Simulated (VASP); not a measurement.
Write the native input for VASP 6.6.1 that does the following.

```yaml
Task: relaxation of shape and atoms at fixed volume
Functional: PBE
Potentials_or_basis: VASP PAW PBE potentials, release 64 (Be, Zn, Te)
Cutoff: 600 eV
k_mesh: 6 × 6 × 4
Occupations: gaussian, width 0.02 eV
Spin: no spin polarisation
Dipole_correction: no
Further_INCAR_settings: ALGO = Normal; EDIFF = 1e-07; IBRION = 2; EDIFFG = -0.01; NSW = 50; ISIF = 4
```

The structure of BeZn2Te3 lies in POSCAR:

```
BeZn2Te3
1.0
    4.1622306432      0.0000000000      0.0000000000
   -2.0811153216      3.6045974734      0.0000000000
    0.0000000000      0.0000000000     10.2295824401
Be Zn Te
1 2 3
Direct
    0.3333333333      0.6666666667      0.6666231573
    0.0000000000      0.0000000000      0.9943213920
    0.6666666667      0.3333333333      0.3418038535
    0.3333333333      0.6666666667      0.9013919496
    0.6666666667      0.3333333333      0.5972429630
    0.0000000000      0.0000000000      0.2486166845
```

One way to write it, as run:

INCAR

```
PREC = Accurate ; ENCUT = 600
EDIFF = 1E-7 ; ISMEAR = 0
SIGMA = 0.02 ; LREAL = F
LASPH = T ; NELM = 120
ALGO = Normal ; ISIF = 4
LWAVE = F ; LCHARG = F
GGA = PE ; IBRION = 2
NSW = 50 ; EDIFFG = -0.01
GGA_COMPAT = F ; NELMIN = 4
```

KPOINTS

```
regular mesh
0
Gamma
  6 6 4
```

Potentials or basis: VASP PAW PBE potentials, release 64 (Be, Zn, Te).

Command:

```bash
$ cat potpaw_PBE.64/Be/POTCAR potpaw_PBE.64/Zn/POTCAR potpaw_PBE.64/Te/POTCAR > POTCAR
$ mpirun -np 1 vasp_std > vasp.out
```

It gave:

```json
{
 "Energy gained by relaxing": "0.1 meV/atom",
 "Ionic steps": "6",
 "Pressure after relaxing": "3.4 GPa",
 "Largest force after relaxing": "0.003 eV/Å",
 "Band gap on the k mesh": "1.88 eV"
}
```

Caveat: spin-orbit coupling is left out, which moves the levels of the heavy elements.

It took 6.6 min on 1 thread of Oxide Virtual Turin-like Processor (shared host), peak memory 0.37 GiB.
